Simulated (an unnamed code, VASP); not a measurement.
# Sb in VASP and in the unnamed code

```xyz
2
Lattice="2.1506 1.2416 3.7440 -2.1506 1.2416 3.7440 0.0000 -2.4833 3.7440" Properties=species:S:1:pos:R:3 pbc="T T T"
Sb    0.0000    0.0000    2.6242
Sb    0.0000    0.0000    8.6078
```

Alike in both runs: task relaxation of cell and atoms; functional LDA; k mesh 9 × 9 × 9; occupations gaussian, width 0.1 eV; no spin polarisation.

|  | VASP | unnamed code |
| --- | --- | --- |
| version | VASP 6.6.1 | unnamed code |
| potentials or method | VASP PAW LDA potentials, release 64 (Sb) | scalar-relativistic, plane waves, PAW |
| plane-wave cutoff (eV) | 600 | 420 |
| valence electrons in the cell | 10 | 30 |

The unnamed code gave:

* gap on the k mesh at the Fermi level, each at its own relaxed structure (eV): 0.06
* relaxed volume (Å³/atom): 29.26
* relaxed length of the cell vector where the two differ most in proportion (Å): 4.424

Question: Estimate VASP's values.

Answer: gap on the k mesh at the Fermi level, each at its own relaxed structure (eV): 0.03; relaxed volume (Å³/atom): 29.29; relaxed length of the cell vector where the two differ most in proportion (Å): 4.420.

The unnamed code warns that its potentials were made for another functional, while VASP's fit it. LDA's correlation is that of Perdew and Zunger in VASP and of Perdew and Wang (1992) in the unnamed code. VASP's potentials hold 10 valence electrons a cell and the unnamed code's 30, so a difference there can come from the potentials and not from the codes.

Spin-orbit coupling is off throughout.

How long it took:

|  | VASP | unnamed code |
| --- | --- | --- |
| wall time | not given | 12 s |
| run on | 1 core | 2 threads |
| processor | AMD EPYC 9R45 (Zen 5) | Intel Xeon at 2.3 GHz |
| launch command | `mpirun -np 1 vasp_std > vasp.out` | `dft run input.yaml --threads 2 --pin off --max-ram 6144MiB --backend cpu --events-out ev --progress --plain --runs-dir out` |

Each run was timed once on a shared host, so it is rough. The unnamed code's time covers its whole relaxation, of 6 steps. The unnamed code was a development build. These times show the scale of the cost.
